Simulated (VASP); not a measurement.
# WS2 (P6_3/mmc) in VASP: further runs, part 2 of 2

VASP 6.6.1. Earlier steps stand in the parts before.

### Step 3. Single point, PBE+D3(BJ)

This run uses another cell than the first one, of 18.49 Å³/atom, 1.097 times its volume.

INCAR reads:

```
SYSTEM = WS2
PREC = Accurate ; ENCUT = 520
EDIFF = 1E-6 ; ISMEAR = 0
SIGMA = 0.02 ; LREAL = .False.
LASPH = .True. ; NELM = 60
ALGO = Normal ; ISIF = 2
LWAVE = .False. ; LCHARG = .False.
GGA = PE ; IVDW = 12
NBANDS = 35
```

KPOINTS reads:

```
Automatic mesh
0
Gamma
  12 12 4
  0 0 0
```

POSCAR reads:

```
WS2
1.0
    3.1736466751      0.0000000000      0.0000000000
   -1.5868233375      2.7484586433      0.0000000000
    0.0000000000      0.0000000000     12.7171829743
W S
2 4
Direct
    0.3333333333      0.6666666667      0.7500000000
    0.6666666667      0.3333333333      0.2500000000
    0.3333333333      0.6666666667      0.1263239278
    0.6666666667      0.3333333333      0.6263239278
    0.3333333333      0.6666666667      0.3736760722
    0.6666666667      0.3333333333      0.8736760722
```

Potentials or basis: VASP PAW PBE potentials, release 64 (W_sv, S).

Run with:

```
> cat potpaw_PBE.64/W_sv/POTCAR potpaw_PBE.64/S/POTCAR > POTCAR
> mpirun -np 1 vasp_std > vasp.out
```

OUTCAR:

```text
SYSTEM = WS2
   PREC = Accurate
   ENCUT = 520
   EDIFF = 1E-6
   ISMEAR = 0
   LREAL = .False.
   LASPH = .True.
   NELM = 60
   ISIF = 2
   GGA = PE
   IVDW = 12
 IVDW          = 12

 ion  position               nearest neighbor table
   1  0.333  0.667  0.750-   4 2.41   6 2.41   4 2.41   6 2.41   4 2.41   6 2.41
   2  0.667  0.333  0.250-   3 2.41   5 2.41   3 2.41   5 2.41   3 2.41   5 2.41
   3  0.333  0.667  0.126-   2 2.41   2 2.41   2 2.41
   4  0.667  0.333  0.626-   1 2.41   1 2.41   1 2.41
   5  0.333  0.667  0.374-   2 2.41   2 2.41   2 2.41
   6  0.667  0.333  0.874-   1 2.41   1 2.41   1 2.41

  LATTYP: Found a hexagonal cell.
 ALAT       =     3.1736466751
 C/A-ratio  =     4.0071199715

  Lattice vectors:

 A1 = (   3.1736466751,   0.0000000000,   0.0000000000)
 A2 = (  -1.5868233375,   2.7484586433,   0.0000000000)
 A3 = (   0.0000000000,   0.0000000000,  12.7171829743)

Analysis of symmetry for initial positions (statically):
=====================================================================
 Subroutine PRICEL returns:
 Original cell was already a primitive cell.

 Routine SETGRP: Setting up the symmetry group for a
 hexagonal supercell.

 Subroutine GETGRP returns: Found 24 space group operations
 (whereof 12 operations were pure point group operations)
 out of a pool of 24 trial point group operations.

The static configuration has the point symmetry D_3d.
 The point group associated with its full space group is D_6h.

Analysis of symmetry for dynamics (positions and initial velocities):
=====================================================================
 Subroutine PRICEL returns:
 Original cell was already a primitive cell.

 Routine SETGRP: Setting up the symmetry group for a
 hexagonal supercell.

 Subroutine GETGRP returns: Found 24 space group operations
 (whereof 12 operations were pure point group operations)
 out of a pool of 24 trial point group operations.

The dynamic configuration has the point symmetry D_3d.
 The point group associated with its full space group is D_6h.
[... 130 lines left out ...]
  Thomas-Fermi vector in A             =   2.404651
   LORBIT       =      0    0 simple, 1 ext, 2 COOP (PROOUT), +10 PAW based schemes
   GGA     = PE    functional components
   LHFCALC =     F    Hartree Fock is set to
   AEXX    =    0.0000 exact exchange contribution
   IVDW    =    12    specifies the selected vdW correction
   LEPSILON=     F    determine dielectric tensor
   LRPA    =     F    only Hartree local field effects (RPA)
 non-spin polarized calculation
 Gauss-broadening in eV      SIGMA  =   0.02
  energy-cutoff  :      520.00
  volume of cell :      110.93
 maximum number of plane-waves:      3024
 NGX is ok and might be reduce to    24
   NGX = 11   NGY = 11   NGZ = 47

 number of electron      51.9999996 magnetization

 Free energy of the ion-electron system (eV)
  ---------------------------------------------------
  ext. energy  EPLUGINS =         0.00000000
  ---------------------------------------------------
  free energy    TOTEN  =       -47.30314630 eV

  energy without entropy =      -47.30314630  energy(sigma->0) =      -47.30314630

 E-fermi :   7.1849     XC(G=0): -10.6810

 val. band max:        6.8607915272   @ k =   0.0000   0.0000   0.0000
 cond. band min:       8.0026583786   @ k =   0.1667   0.1667   0.0000
 fundamental gap:      1.1418668514
 Fermi energy:         7.1848805859

 k-point     1 :       0.0000    0.0000    0.0000
  band No.  band energies     occupation
      1     -67.6787      2.00000
      2     -67.6786      2.00000
      3     -31.9190      2.00000
      4     -31.9190      2.00000
      5     -31.7607      2.00000
      6     -31.7607      2.00000
[... 901 lines left out ...]
     34      10.8973      0.00000
     35      12.7977      0.00000

 [... further k-points ...]

------------------------ aborting loop because EDIFF is reached ----------------------------------------

 Edisp (eV)   -2.45159

 E8    (eV) :    -1.0297

  FORCE on cell =-STRESS in cart. coord.  units (eV):
  Direction    XX          YY          ZZ          XY          YZ          ZX
  --------------------------------------------------------------------------------------
  -------------------------------------------------------------------------------------
  Total      -1.43428    -1.43428    -1.41217    -0.00000    -0.00000     0.00000
  in kB     -20.71595   -20.71595   -20.39659    -0.00000    -0.00000     0.00000
  external pressure =      -20.61 kB  Pullay stress =        0.00 kB

 VOLUME and BASIS-vectors are now :
 -----------------------------------------------------------------------------
  energy-cutoff  :      520.00
  volume of cell :      110.93
      direct lattice vectors                 reciprocal lattice vectors
     3.173646675  0.000000000  0.000000000     0.315094937  0.181920147  0.000000000
    -1.586823338  2.748458643  0.000000000     0.000000000  0.363840294  0.000000000
     0.000000000  0.000000000 12.717182974     0.000000000  0.000000000  0.078633767

 POSITION                                       TOTAL-FORCE (eV/Angst)
 -----------------------------------------------------------------------------------
     -0.00000      1.83231      9.53789         0.000000     -0.000000     -0.000000
      1.58682      0.91615      3.17930         0.000000      0.000000     -0.000000
     -0.00000      1.83231      1.60648        -0.000000      0.000000      0.000527
      1.58682      0.91615      7.96508         0.000000     -0.000000      0.000527
     -0.00000      1.83231      4.75211        -0.000000      0.000000     -0.000527
      1.58682      0.91615     11.11070         0.000000     -0.000000     -0.000527
 -----------------------------------------------------------------------------------
    total drift:                               -0.000000      0.000000     -0.000000

  FREE ENERGIE OF THE ION-ELECTRON SYSTEM (eV)
  ---------------------------------------------------
  free  energy   TOTEN  =       -49.7547373047 eV

  energy  without entropy=      -49.7547373047  energy(sigma->0) =      -49.75473730
```

OSZICAR:

```text
N       E                     dE             d eps       ncg     rms          rms(c)
DAV:   1     0.514860112406E+03    0.51486E+03   -0.28259E+04  4366   0.147E+03
DAV:   2    -0.168483293161E+02   -0.53171E+03   -0.51344E+03  4638   0.407E+02
DAV:   3    -0.492463064878E+02   -0.32398E+02   -0.31862E+02  4958   0.962E+01
DAV:   4    -0.500428629788E+02   -0.79656E+00   -0.79275E+00  4827   0.158E+01
DAV:   5    -0.500597275013E+02   -0.16865E-01   -0.16857E-01  4797   0.244E+00    0.373E+01
DAV:   6    -0.476751682613E+02    0.23846E+01   -0.85542E+00  4506   0.195E+01    0.160E+01
DAV:   7    -0.474450315892E+02    0.23014E+00   -0.26380E+00  4349   0.850E+00    0.668E+00
DAV:   8    -0.473030077724E+02    0.14202E+00   -0.39134E-01  4558   0.433E+00    0.206E+00
DAV:   9    -0.473057387039E+02   -0.27309E-02   -0.50481E-02  4784   0.116E+00    0.112E+00
DAV:  10    -0.473036635758E+02    0.20751E-02   -0.25282E-02  4738   0.102E+00    0.390E-01
DAV:  11    -0.473031256079E+02    0.53797E-03   -0.43594E-03  4345   0.400E-01    0.181E-01
DAV:  12    -0.473031117909E+02    0.13817E-04   -0.19025E-04  4632   0.765E-02    0.664E-02
DAV:  13    -0.473031433158E+02   -0.31525E-04   -0.31709E-05  4388   0.315E-02    0.506E-02
DAV:  14    -0.473031466810E+02   -0.33652E-05   -0.20431E-05  4547   0.260E-02    0.284E-02
DAV:  15    -0.473031462972E+02    0.38376E-06   -0.37210E-06  4182   0.129E-02
   1 F= -.49754737E+02 E0= -.49754737E+02  d E =-.179111-118
```

Wall time 74 s (1 thread of Intel Xeon 6975P-C (Granite Rapids), shared host); peak memory 0.34 GiB.

What came out:

```yaml
Free_energy: -49.7547 eV
Pressure: -2.1 GPa
Band_gap_on_the_k_mesh: 1.14 eV, indirect (least direct gap 1.80 eV)
Dispersion_energy_per_atom: -0.409 eV
```

Levels at points of the mesh, in eV from the valence-band top:
```tsv
k point	band 24	band 25	band 26	band 27	band 28	band 29
(0.00, 0.00, 0.00)	-1.63	-1.02	0.00	2.37	2.37	2.38
(0.50, 0.00, 0.00)	-1.71	-1.55	-1.42	2.36	2.39	2.69
(0.00, 0.00, 0.50)	-2.12	-0.30	-0.30	2.37	2.37	2.37
(0.50, 0.00, 0.50)	-1.78	-1.48	-1.48	2.37	2.37	2.81
```

Caveat: spin-orbit coupling is left out, which moves the levels of the heavy elements. Expect the measured gap to be larger: semilocal functionals such as PBE lack the derivative discontinuity.

### Step 4. Relaxation of cell and atoms, PBE+D3(BJ), target pressure 40 GPa, at which the enthalpy is minimised

This run uses another cell than the first one, of 13.43 Å³/atom, 0.796 times its volume.

INCAR reads:

```
SYSTEM = WS2
  PREC = Accurate
  ENCUT = 600
  EDIFF = 1E-7
  ISMEAR = 0
  SIGMA = 0.01
  LREAL = .False.
  LASPH = .True.
  NELM = 60
  ALGO = Normal
  ISIF = 3
  LWAVE = .False.
  LCHARG = .False.
  GGA = PE
  IVDW = 12
  IBRION = 2
  NSW = 70
  EDIFFG = -0.008
  PSTRESS = 400.0
```

KPOINTS is that of step 3.

POSCAR reads:

```
WS2
1.0
    2.9456603913      0.0000000000      0.0000000000
   -1.4728301957      2.5510167298      0.0000000000
    0.0000000000      0.0000000000     10.7216227913
W S
2 4
Direct
    0.3333333333      0.6666666667      0.7500000000
    0.6666666667      0.3333333333      0.2500000000
    0.3333333333      0.6666666667      0.1059055599
    0.6666666667      0.3333333333      0.6059055599
    0.3333333333      0.6666666667      0.3940944401
    0.6666666667      0.3333333333      0.8940944401
```

Potentials or basis: VASP PAW PBE potentials, release 64 (W_sv, S).

Run with:

```
> cat potpaw_PBE.64/W_sv/POTCAR potpaw_PBE.64/S/POTCAR > POTCAR
> mpirun -np 1 vasp_std > vasp.out
```

OUTCAR:

```text
SYSTEM = WS2
   PREC = Accurate
   ENCUT = 600
   EDIFF = 1E-7
   ISMEAR = 0
   LREAL = .False.
   LASPH = .True.
   NELM = 60
   ISIF = 3
   GGA = PE
   IVDW = 12
   IBRION = 2
   NSW = 70
   EDIFFG = -0.008
   PSTRESS = 400.0
 IVDW          = 12

 ion  position               nearest neighbor table
   1  0.333  0.667  0.750-   4 2.30   6 2.30   4 2.30   6 2.30   4 2.30   6 2.30
   2  0.667  0.333  0.250-   3 2.30   5 2.30   3 2.30   5 2.30   3 2.30   5 2.30
   3  0.333  0.667  0.106-   2 2.30   2 2.30   2 2.30
   4  0.667  0.333  0.606-   1 2.30   1 2.30   1 2.30
   5  0.333  0.667  0.394-   2 2.30   2 2.30   2 2.30
   6  0.667  0.333  0.894-   1 2.30   1 2.30   1 2.30

  LATTYP: Found a hexagonal cell.
 ALAT       =     2.9456603913
 C/A-ratio  =     3.6398027495

  Lattice vectors:

 A1 = (   2.9456603913,   0.0000000000,   0.0000000000)
 A2 = (  -1.4728301957,   2.5510167298,   0.0000000000)
 A3 = (   0.0000000000,   0.0000000000,  10.7216227913)

Analysis of symmetry for initial positions (statically):
=====================================================================
 Subroutine PRICEL returns:
 Original cell was already a primitive cell.

 Routine SETGRP: Setting up the symmetry group for a
 hexagonal supercell.

 Subroutine GETGRP returns: Found 24 space group operations
 (whereof 12 operations were pure point group operations)
 out of a pool of 24 trial point group operations.

The static configuration has the point symmetry D_3d.
 The point group associated with its full space group is D_6h.

Analysis of symmetry for dynamics (positions and initial velocities):
=====================================================================
 Subroutine PRICEL returns:
 Original cell was already a primitive cell.

 Routine SETGRP: Setting up the symmetry group for a
 hexagonal supercell.

 Subroutine GETGRP returns: Found 24 space group operations
 (whereof 12 operations were pure point group operations)
 out of a pool of 24 trial point group operations.

The dynamic configuration has the point symmetry D_3d.
 The point group associated with its full space group is D_6h.

 Subroutine INISYM returns: Found 24 space group operations
 (whereof 12 operations are pure point group operations),
 and found     1 'primitive' translations

[... 118 lines left out ...]
   EFERMI_NEDOS =   21; number of points for ismear=-14 and -15
   IALGO  =     38    algorithm
   IMIX   =      4    mixing-type and parameters
     AMIX     =   0.40;   BMIX     =  1.00
     AMIX_MAG =   1.60;   BMIX_MAG =  1.00
  volume/ion in A,a.u.               =      13.43        90.62
  Fermi-wavevector in a.u.,A,eV,Ry     =   1.414785  2.673556 27.233647  2.001617
  Thomas-Fermi vector in A             =   2.536291
   LORBIT       =      0    0 simple, 1 ext, 2 COOP (PROOUT), +10 PAW based schemes
   GGA     = PE    functional components
   LHFCALC =     F    Hartree Fock is set to
   AEXX    =    0.0000 exact exchange contribution
   IVDW    =    12    specifies the selected vdW correction
   LEPSILON=     F    determine dielectric tensor
   LRPA    =     F    only Hartree local field effects (RPA)
 conjugate gradient relaxation of ions
 non-spin polarized calculation
 Gauss-broadening in eV      SIGMA  =   0.01
  energy-cutoff  :      600.00
  volume of cell :       80.57
 maximum number of plane-waves:      2718
 NGX is ok and might be reduce to    24
   NGX = 11   NGY = 11   NGZ = 43

--------------------------------------- Ionic step        1  -------------------------------------------

 number of electron      51.9999994 magnetization

 Free energy of the ion-electron system (eV)
  ---------------------------------------------------
  ext. energy  EPLUGINS =         0.00000000
  ---------------------------------------------------
  free energy    TOTEN  =       -44.16829353 eV

  energy without entropy =      -44.16823476  energy(sigma->0) =      -44.16826414

------------------------ aborting loop because EDIFF is reached ----------------------------------------

 Edisp (eV)   -3.44640

 E8    (eV) :    -1.4561
[... 125 lines left out ...]
  energy  without entropy=      -48.0830976760  energy(sigma->0) =      -48.08312706

  enthalpy is  TOTEN    =       -27.6014361405 eV   P V=       20.4817203053

[... ionic steps 4 to 8 ...]

--------------------------------------- Ionic step        9  -------------------------------------------

 number of electron      51.9999998 magnetization

------------------------ aborting loop because EDIFF is reached ----------------------------------------
[... 87 lines left out ...]
--------------------------------------- Ionic step       11  -------------------------------------------

 number of electron      51.9999999 magnetization

 Free energy of the ion-electron system (eV)
  ---------------------------------------------------
  ext. energy  EPLUGINS =         0.00000000
  ---------------------------------------------------
  free energy    TOTEN  =       -44.04669208 eV

  energy without entropy =      -44.04665184  energy(sigma->0) =      -44.04667196

 E-fermi :  12.0272     XC(G=0): -12.7416

 val. band max:       12.0205100595   @ k =   0.1667   0.1667   0.0000
 cond. band min:      12.0415670955   @ k =   0.3333   0.3333   0.0000
 fundamental gap:      0.0210570359
 Fermi energy:        12.0271572696

 k-point     1 :       0.0000    0.0000    0.0000
  band No.  band energies     occupation
      1     -62.6014      2.00000
      2     -62.6014      2.00000
      3     -27.0971      2.00000
      4     -27.0958      2.00000
      5     -26.6091      2.00000
      6     -26.6091      2.00000
[... 805 lines left out ...]
     30      14.2931      0.00000
     31      15.0810      0.00000

 [... further k-points ...]

------------------------ aborting loop because EDIFF is reached ----------------------------------------

 Edisp (eV)   -3.49563

 E8    (eV) :    -1.4780
[... 33 lines left out ...]
  energy  without entropy=      -47.5422779340  energy(sigma->0) =      -47.54229805

  enthalpy is  TOTEN    =       -27.6794854922 eV   P V=       19.8628326777

 reached required accuracy - stopping structural energy minimisation
```

It took 7.3 min on 1 thread of Intel Xeon 6975P-C (Granite Rapids), shared host; peak memory 0.34 GiB.

Results:

```
Free energy                                            : -47.5423 eV
Relaxed volume                                         : 13.26 Å³/atom
Relaxed cell                                           : a = 2.937 Å, b = 2.937 Å, c = 10.647 Å, α = 90.00°, β = 90.00°, γ = 120.00°
Space group after relaxing (to 0.05 Å)                 : P6_3/mmc (No. 194)
Energy change on relaxing (the enthalpy is what falls) : +12.1 meV/atom
Ionic steps                                            : 11
Pressure after relaxing                                : 40.0 GPa
Largest force after relaxing                           : 0.004 eV/Å
Band gap on the k mesh                                 : zero (band 26 reaches 12.37 eV, above the bottom of band 27 at 12.02 eV)
Dispersion energy per atom                             : -0.583 eV
```

Forces in eV/Å, atoms in the order of the input:
```
W    0.000  0.000  0.000
W    0.000  0.000  0.000
S    0.000  0.000 -0.004
S    0.000  0.000 -0.004
S    0.000  0.000  0.004
S    0.000  0.000  0.004
```

The path:
```tsv
step	energy change (eV)	largest force (eV/Å)	pressure (GPa)	volume (Å³)
1	0.0000	1.6272	45.33	80.57
2	-0.8420	1.8550	14.06	85.89
3	-0.4685	0.4534	34.94	82.04
4	0.1714	0.0796	40.70	79.19
5	0.0760	0.0071	39.89	79.57
6	0.1234	0.1012	41.12	79.36
7	0.1080	0.0714	40.77	79.42
8	-0.0208	0.1168	38.15	79.94
9	0.0679	0.0141	39.97	79.58
10	0.0672	0.0129	39.96	79.58
11	0.0724	0.0036	39.98	79.56
```

Final structure:
```
W S
1.0
     2.93738    0.00000    0.00000
    -1.46869    2.54385    0.00000
     0.00000    0.00000   10.64733
W S
2 4
Direct
  0.33333 0.66667 0.75000
  0.66667 0.33333 0.25000
  0.33333 0.66667 0.10017
  0.66667 0.33333 0.60017
  0.33333 0.66667 0.39983
  0.66667 0.33333 0.89983
```

Caveat: the cell is relaxed towards a set pressure, so the enthalpy falls and the energy may rise; spin-orbit coupling is left out, which moves the levels of the heavy elements; pairwise dispersion overbinds metals, which lowers pressure and volume.

### Step 5. Overview

| task | cell | cutoff (eV) | smearing | gap on the mesh (eV) | pressure (GPa) |
| --- | --- | --- | --- | --- | --- |
| single point | a = 3.137, b = 3.137, c = 11.867 Å, angles 90.0, 90.0, 120.0°, 6 atoms | 520 | gaussian 0.02 eV | 0.77 | 2.0 |
| single point | a = 3.174, b = 3.174, c = 12.717 Å, angles 90.0, 90.0, 120.0°, 6 atoms | 520 | gaussian 0.02 eV | 1.14 | -2.1 |
| relaxation of cell and atoms | relaxed to 40 GPa from a = 2.946, b = 2.946, c = 10.722 Å, angles 90.0, 90.0, 120.0°, 6 atoms | 600 | gaussian 0.01 eV | none | 40.0 |

Alike in all rows: level PBE+D3(BJ); potentials or basis VASP PAW PBE potentials, release 64 (W_sv, S); no spin polarisation; k mesh 12 × 12 × 4.

Caveats: spin-orbit coupling is left out, which moves the levels of the heavy elements; the cell is relaxed towards a set pressure, so the enthalpy falls and the energy may rise (some runs); pairwise dispersion overbinds metals, which lowers pressure and volume (some runs).

Total energies depend on the potentials used, so only differences within one code and one set of settings carry meaning.
